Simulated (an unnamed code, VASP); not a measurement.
**One calculation of In3AgI4, two programs**

```
In Ag I
1.0
     8.30168    0.00000    0.00000
     0.00000    8.30168    0.00000
     0.00000    0.00000    8.30168
In Ag I
3 1 4
Direct
  0.50000 0.00000 0.00000
  0.00000 0.50000 0.00000
  0.00000 0.00000 0.50000
  0.50000 0.50000 0.50000
  0.00000 0.50000 0.50000
  0.50000 0.00000 0.50000
  0.50000 0.50000 0.00000
  0.00000 0.00000 0.00000
```

Alike in both runs: task relaxation of cell and atoms; functional PBE; k mesh 2 × 2 × 2; occupations gaussian, width 0.1 eV; no spin polarisation.

```csv
,VASP,unnamed code
version,VASP 6.6.1,unnamed code
potentials or method,"VASP PAW PBE potentials, release 64 (In_d, Ag, I), cutoff 600 eV","scalar-relativistic, plane waves, PAW"
valence electrons in the cell,78,126
```

VASP gave:

- gap on the k mesh at the Fermi level, each at its own relaxed structure (eV): none
- relaxed volume (Å³/atom): 42.69
- relaxed length of the cell vector where the two differ most in proportion (Å): 6.990

Task: What did the unnamed code give for the same quantities?

Result: gap on the k mesh at the Fermi level, each at its own relaxed structure (eV): none; relaxed volume (Å³/atom): 42.87; relaxed length of the cell vector where the two differ most in proportion (Å): 7.000.

A gap of «none» marks a metal or a gap that the smearing closes. VASP's potentials hold 78 valence electrons a cell and the unnamed code's 126, so a difference there can come from the potentials and not from the codes.

The k mesh is coarse, so the values compare programs but aren't converged. Neither program's run includes spin-orbit coupling. Noted on VASP's run: the volume moved by over 15 %.

Cost of the runs:

|  | VASP | unnamed code |
| --- | --- | --- |
| wall time | not given | 50 s |
| run on | 1 core | 1 thread |
| processor | virtual AMD Turin | Intel Xeon 6975P-C (Granite Rapids) |
| launch command | `mpirun -np 1 vasp_std > vasp.out` | `dft run input.yaml --threads 1 --pin off --max-ram 2560MiB --backend cpu --events-out ev --progress --plain --runs-dir out` |

Each time is that of a single run on a host shared with other jobs, which can slow it. The unnamed code's time covers its whole relaxation, of 7 steps. The unnamed code was a development build.
